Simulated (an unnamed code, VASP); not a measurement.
# One calculation of Sr2TeS, two programs

```
S Te Sr
1.0
     2.24653    1.29703    7.40094
    -2.24653    1.29703    7.40094
     0.00000   -2.59407    7.40094
S Te Sr
1 1 2
Cartesian
  2.2465 1.2970 7.4009
  0.0000 0.0000 11.1014
  0.0000 0.0000 5.7235
  0.0000 0.0000 16.4793
```

Alike in both runs: task single point; functional PBE; k mesh 4 × 4 × 4; occupations methfessel-paxton of order 1, width 0.001 eV; no spin polarisation.

```csv
,VASP,unnamed code
version,VASP 6.6.1,unnamed code
potentials or method,"VASP PAW PBE potentials, release 64 (S, Te, Sr_sv)",plane waves
plane-wave cutoff (eV),520,420
valence electrons in the cell,32,42
```

|  | VASP | unnamed code | unnamed code less VASP |
| --- | --- | --- | --- |
| gap on the k mesh at the Fermi level (eV) | 1.67 | 1.69 | +0.021 |
| pressure (GPa) | 0.4 | 0.3 | -0.12 |
| rms of the force components (eV/Å) | 0.004 | 0.003 | -0.0012 |

Atom by atom the forces differ by 0.001 eV/Å (rms over components). The functional is the same, so the differences come from potentials, cutoffs and numerics. VASP's potentials hold 32 valence electrons a cell and the unnamed code's 42, so a difference there can come from the potentials and not from the codes.

Neither program's run includes spin-orbit coupling.

Run times:

- unnamed code: 1.8 s of wall time on 4 threads of an Arm Neoverse V1, started by `dft run input.yaml --threads 4 --pin off --max-ram 3686MiB --backend cpu --events-out ev --progress --plain --runs-dir out`.

Each time is that of a single run on a host shared with other jobs, which can slow it. A run may also have computed things that aren't shown. The unnamed code was a development build. These times show the scale of the cost.
